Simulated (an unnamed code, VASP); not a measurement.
**One calculation of BaO, two programs**

```xyz
2
Lattice="0.0000 2.7449 2.7449 2.7449 0.0000 2.7449 2.7449 2.7449 0.0000" Properties=species:S:1:pos:R:3 pbc="T T T"
Ba    0.0000    0.0000    0.0000
O     2.7449    2.7449    2.7449
```

Alike in both runs: functional PBEsol; k mesh 8 × 8 × 8; occupations gaussian, width 0.02 eV; no spin polarisation.

The unnamed code relaxed the structure, and its values are those at the end. VASP's run is a single point on that final structure, the one shown.

|  | VASP | unnamed code |
| --- | --- | --- |
| version | VASP 6.6.1 | unnamed code |
| potentials or method | VASP PAW PBE potentials, release 64 (Ba_sv, O_h) | scalar-relativistic, plane waves, PAW |
| plane-wave cutoff (eV) | 1340 | 420 |
| valence electrons in the cell | 16 | 16 |

```tsv
	VASP	unnamed code	unnamed code less VASP
gap on the k mesh at the Fermi level (eV)	1.77	1.84	+0.068
least direct gap on the mesh (eV)	1.77	1.84	+0.068
pressure (GPa)	1.9	0.0	-1.86
```

VASP's potentials were made for PBE, not for PBEsol.

Neither program's run includes spin-orbit coupling.

Cost of the runs:

- unnamed code: 5.4 s of wall time on 4 threads of an Intel Xeon at 2.7 GHz, started by `dft run input.yaml --threads 4 --pin off --max-ram 8192MiB --backend cpu --events-out ev --progress --plain --runs-dir out`.

Each run was timed once on a shared host, so it is rough. The unnamed code's time covers its whole relaxation, of 8 steps. The unnamed code was a development build.
